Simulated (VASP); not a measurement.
# NiSO in VASP: further runs

NiSO is run at these levels: PBE, r2SCAN; tasks: single point.

Everything below comes from runs of VASP 6.6.1. Logs are shortened: lines on timing, memory, paths and dates and some standing lists are left out, and cuts for length are marked.

## Step 1: The cell of the first run

The cell holds a slab with vacuum, 3 atoms: a = 3.048 Å, b = 3.042 Å, c = 28.729 Å, α = 90.00°, β = 90.00°, γ = 119.78°.

## Step 2: Single point, PBE (shear xy strain +0.5%)

Contents of INCAR:

```
SYSTEM = NiSO
PREC = Accurate
ENCUT = 520
EDIFF = 1E-7
ISMEAR = -1
SIGMA = 0.02
LREAL = .FALSE.
LASPH = .TRUE.
NELM = 100
ALGO = Normal
ISIF = 2
LWAVE = .FALSE.
LCHARG = .FALSE.
LDIPOL = .TRUE.
IDIPOL = 3
DIPOL = 0.5 0.5 0.313
GGA = PE
NBANDS = 18
```

Contents of KPOINTS:

```
Automatic mesh
0
G
  12 12 1
  0 0 0
```

Contents of POSCAR:

```
NiSO
1.0
    3.0482152381      0.0076205381      0.0000000000
   -1.5175080394      2.6360215634      0.0000000000
    0.0000000000      0.0000000000     28.7292417592
Ni O S
1 1 1
Direct
    0.0003037198      0.0000022736      0.3174732070
    0.3338581212      0.6666628527      0.3483807006
    0.6658381590      0.3333348737      0.2739550935
```

Potentials or basis: VASP PAW PBE potentials, release 64 (Ni, O, S).

On the command line:

```bash
$ cat potpaw_PBE.64/Ni/POTCAR potpaw_PBE.64/O/POTCAR potpaw_PBE.64/S/POTCAR > POTCAR
$ mpirun -np 1 vasp_std > vasp.out
```

OUTCAR:

```text
SYSTEM = NiSO
   PREC = Accurate
   ENCUT = 520
   EDIFF = 1E-7
   ISMEAR = -1
   LREAL = .FALSE.
   LASPH = .TRUE.
   NELM = 100
   ISIF = 2
   GGA = PE

 ion  position               nearest neighbor table
   1  0.000  0.000  0.317-   2 1.97   2 1.97   2 1.97   3 2.16   3 2.16   3 2.16
   2  0.334  0.667  0.348-   1 1.97   1 1.97   1 1.97
   3  0.666  0.333  0.274-   1 2.16   1 2.16   1 2.16

  Warning from LATTYP: Monoclinic adjustment (A1->A3, A2->A1, A3->A2)!
  LATTYP: Found a simple monoclinic cell.
 ALAT       =     3.0416180451
 B/A-ratio  =     9.4453811534
 C/A-ratio  =     1.0021721066
 COS(beta)  =    -0.4967465479

  Lattice vectors:

 A1 = (  -1.5175080394,   2.6360215634,   0.0000000000)
 A2 = (   0.0000000000,   0.0000000000,  28.7292417592)
 A3 = (   3.0482152381,   0.0076205381,   0.0000000000)

Analysis of symmetry for initial positions (statically):
=====================================================================
 Subroutine PRICEL returns:
 Original cell was already a primitive cell.

 Routine SETGRP: Setting up the symmetry group for a
 simple monoclinic supercell.

 Subroutine GETGRP returns: Found  1 space group operations
 (whereof  1 operations were pure point group operations)
 out of a pool of  4 trial point group operations.

The static configuration has the point symmetry C_1 .

Analysis of symmetry for dynamics (positions and initial velocities):
=====================================================================
 Subroutine PRICEL returns:
 Original cell was already a primitive cell.

 Routine SETGRP: Setting up the symmetry group for a
 simple monoclinic supercell.

 Subroutine GETGRP returns: Found  1 space group operations
 (whereof  1 operations were pure point group operations)
 out of a pool of  4 trial point group operations.

The dynamic configuration has the point symmetry C_1 .

 Subroutine INISYM returns: Found  1 space group operations
 (whereof  1 operations are pure point group operations),
 and found     1 'primitive' translations

----------------------------------------------------------------------------------------

                                     Primitive cell

  volume of cell :     231.1763

  direct lattice vectors                    reciprocal lattice vectors
     3.048215238  0.007620538  0.000000000     0.327589356  0.188587031  0.000000000
    -1.517508039  2.636021563  0.000000000    -0.000947036  0.378814377  0.000000000
[... 92 lines left out ...]
   NFREE  =      0    steps in history (QN), initial steepest desc. (CG)
   ISIF   =      2    stress and relaxation
   ISYM   =      2    0-nonsym 1-usesym 2-fastsym
   POTIM  = 0.5000    time-step for ionic-motion
   TEBEG  =    0.0;   TEEND  =   0.0 temperature during run
   PSTRESS=    0.0 pullay stress
   NELECT =      22.0000    total number of electrons
   NUPDOWN=      -1.0000    fix difference up-down
   EMIN   =  10.00;   EMAX   =-10.00  energy-range for DOS
   EFERMI =   0.00;   METHOD = LEGACY
   ISMEAR =    -1;   SIGMA  =   0.02  broadening in eV -4-tet -1-fermi 0-gaus
   EFERMI_NEDOS =   21; number of points for ismear=-14 and -15
   IALGO  =     38    algorithm
   IMIX   =      4    mixing-type and parameters
     AMIX     =   0.40;   BMIX     =  1.00
     AMIX_MAG =   1.60;   BMIX_MAG =  1.00
  volume/ion in A,a.u.               =      77.06       520.02
  Fermi-wavevector in a.u.,A,eV,Ry     =   0.747426  1.412430  7.600826  0.558645
  Thomas-Fermi vector in A             =   1.843478
   LORBIT       =      0    0 simple, 1 ext, 2 COOP (PROOUT), +10 PAW based schemes
   GGA     = PE    functional components
   LHFCALC =     F    Hartree Fock is set to
   AEXX    =    0.0000 exact exchange contribution
   IVDW    =     0    specifies the selected vdW correction
   LEPSILON=     F    determine dielectric tensor
   LRPA    =     F    only Hartree local field effects (RPA)
 non-spin polarized calculation
  energy-cutoff  :      520.00
  volume of cell :      231.18
 maximum number of plane-waves:      6263
   NGX = 11   NGY = 11   NGZ =107

 number of electron      21.9999992 magnetization

 dipolmoment           0.000000      0.000000      0.111067 electrons x Angstroem

 Free energy of the ion-electron system (eV)
  ---------------------------------------------------
  ext. energy  EPLUGINS =         0.00000000
  ---------------------------------------------------
  free energy    TOTEN  =       -15.46102571 eV

  energy without entropy =      -15.46101266  energy(sigma->0) =      -15.46101918

 E-fermi :  -4.6108     XC(G=0):  -2.1884

 val. band max:       -4.7803227897   @ k =  -0.1667   0.2500   0.0000
 cond. band min:      -4.4781259958   @ k =   0.3333   0.3333   0.0000
 fundamental gap:      0.3021967939
 Fermi energy:        -4.6108068098

 k-point     1 :       0.0000    0.0000    0.0000
  band No.  band energies     occupation
      1     -22.5654      2.00000
      2     -19.0295      2.00000
      3     -10.0249      2.00000
      4      -9.4050      2.00000
      5      -9.3912      2.00000
      6      -7.0389      2.00000
[... 481 lines left out ...]
      5      -9.0589      2.00000
      6      -8.4228      2.00000
[... 10 lines left out ...]
     17       5.1765      0.00000
     18       5.8553      0.00000

 [... further k-points ...]

------------------------ aborting loop because EDIFF is reached ----------------------------------------

 vacuum level on the upper side and lower side of the slab       (xc-potential included)         1.217        -1.234

  FORCE on cell =-STRESS in cart. coord.  units (eV):
  Direction    XX          YY          ZZ          XY          YZ          ZX
  --------------------------------------------------------------------------------------
  -------------------------------------------------------------------------------------
  Total        1.2157580      1.2154593      0.5354947     -0.0825814     -0.0000933      0.0063081
  in kB        8.4258628      8.4237925      3.7112692     -0.5723338     -0.0006467      0.0437183
  external PRESSURE =       6.8536415 kB  Pullay stress =       0.0000000 kB

 VOLUME and BASIS-vectors are now :
 -----------------------------------------------------------------------------
  energy-cutoff  :      520.00
  volume of cell :      231.18
      direct lattice vectors                 reciprocal lattice vectors
     3.048215238  0.007620538  0.000000000     0.327589356  0.188587031  0.000000000
    -1.517508039  2.636021563  0.000000000    -0.000947036  0.378814377  0.000000000
     0.000000000  0.000000000 28.729241759     0.000000000  0.000000000  0.034807741

 POSITION                                       TOTAL-FORCE (eV/Angst)
 -----------------------------------------------------------------------------------
      0.00092      0.00001      9.12076        -0.000539      0.000010     -0.109986
      0.00601      1.75988     10.00871         0.003249     -0.000040      0.327149
      1.52378      0.88375      7.87052        -0.002710      0.000030     -0.217163
 -----------------------------------------------------------------------------------
    total drift:                                0.000087      0.000007      0.000968

  FREE ENERGIE OF THE ION-ELECTRON SYSTEM (eV)
  ---------------------------------------------------
  free  energy   TOTEN  =       -15.4610257106 eV

  energy  without entropy=      -15.4610126581  energy(sigma->0) =      -15.46101918

 vacuum level on the upper side and lower side of the slab         3.196         0.697
```

stdout:

```text
POSCAR found type information on POSCAR NiO S
 POSCAR found :  3 types and       3 ions
 scaLAPACK will be used
 LDA part: xc-table for (Slater+PW92), standard interpolation
 POSCAR, INCAR and KPOINTS ok, starting setup
 FFT: planning ... GRIDC
 FFT: planning ... GRID_SOFT
 FFT: planning ... GRID
 WAVECAR not read
 entering main loop
```

Wall time 4.2 min (1 thread of Intel Xeon 6975P-C (Granite Rapids), shared host); peak memory 0.57 GiB.

What came out:

```yaml
Free_energy: -15.4610 eV
Largest_force: 0.327 eV/Å
Band_gap_on_the_k_mesh: 0.30 eV (least direct gap 0.93 eV)
```

Forces in eV/Å, atoms in the order of the input:
```
Ni  -0.001  0.000 -0.110
O    0.003  0.000  0.327
S   -0.003  0.000 -0.217
```

Caveat: the cell differs from its parent crystal (shear xy strain +0.5%); the run has no spin polarisation.

## Step 3: Single point, r2SCAN (shear xy strain +0.5%)

POSCAR is that of step 2.

Contents of INCAR.step1:

```
SYSTEM = NiSO
PREC = Accurate ; ENCUT = 520
ISMEAR = 0 ; SIGMA = 0.01
LREAL = .False. ; LASPH = .True.
NELM = 60 ; LDIPOL = .True.
IDIPOL = 3 ; DIPOL = 0.5 0.5 0.313
NBANDS = 18 ; GGA = PE
ALGO = Normal ; EDIFF = 1E-4
LWAVE = .True. ; LCHARG = .False.
```

Contents of INCAR.step2:

```
SYSTEM = NiSO
PREC = Accurate ; ENCUT = 520
EDIFF = 1E-7 ; ISMEAR = 0
SIGMA = 0.01 ; LREAL = .False.
LASPH = .True. ; NELM = 60
ALGO = Normal ; ISIF = 2
LWAVE = .False. ; LCHARG = .True.
LDIPOL = .True. ; IDIPOL = 3
DIPOL = 0.5 0.5 0.313 ; METAGGA = R2SCAN
LMIXTAU = .True. ; LELF = .True.
LVHAR = .True. ; LVACPOTAV = .True.
NBANDS = 18 ; ISTART = 1
```

Contents of KPOINTS:

```
regular mesh
0
Gamma
  12 12 1
  0 0 0
```

Potentials or basis: VASP PAW PBE potentials, release 64 (Ni, O, S).

On the command line:

```bash
$ cat potpaw_PBE.64/Ni/POTCAR potpaw_PBE.64/O/POTCAR potpaw_PBE.64/S/POTCAR > POTCAR
$ cp INCAR.step1 INCAR
$ mpirun -np 1 vasp_std > vasp.out
$ cp INCAR.step2 INCAR
$ mpirun -np 1 vasp_std > vasp.out
```

It took 16 min on 1 thread of Intel Xeon 6975P-C (Granite Rapids), shared host; peak memory 0.59 GiB.

Results (log left out):

- Free energy: -27.1060 eV
- Largest force: 0.038 eV/Å
- Band gap on the k mesh: 0.51 eV (least direct gap 1.14 eV)

Forces on the atoms (eV/Å):
```
Ni   0.000  0.000  0.017
O    0.001  0.000  0.020
S   -0.001  0.000 -0.038
```

Levels at points of the mesh, in eV from the valence-band top:
| k point | band 8 | band 9 | band 10 | band 11 | band 12 | band 13 | band 14 | band 15 |
| --- | --- | --- | --- | --- | --- | --- | --- | --- |
| (0.00, 0.00, 0.00) | -1.90 | -0.32 | -0.10 | -0.07 | 2.68 | 2.70 | 5.62 | 6.19 |
| (0.50, 0.00, 0.00) | -2.44 | -1.83 | -1.79 | -1.01 | 1.69 | 2.22 | 6.99 | 8.23 |
| (0.00, 0.50, 0.00) | -2.46 | -1.85 | -1.78 | -1.00 | 1.69 | 2.21 | 6.98 | 8.21 |
| (0.50, 0.50, 0.00) | -2.47 | -1.86 | -1.78 | -0.99 | 1.70 | 2.19 | 6.97 | 8.19 |

Caveat: the cell differs from its parent crystal (shear xy strain +0.5%); the PAW data sets were made with another functional, which shifts forces and pressure a little; the run has no spin polarisation. Spin polarisation is off, so any magnetic state and its effect on volume and gap are missing.
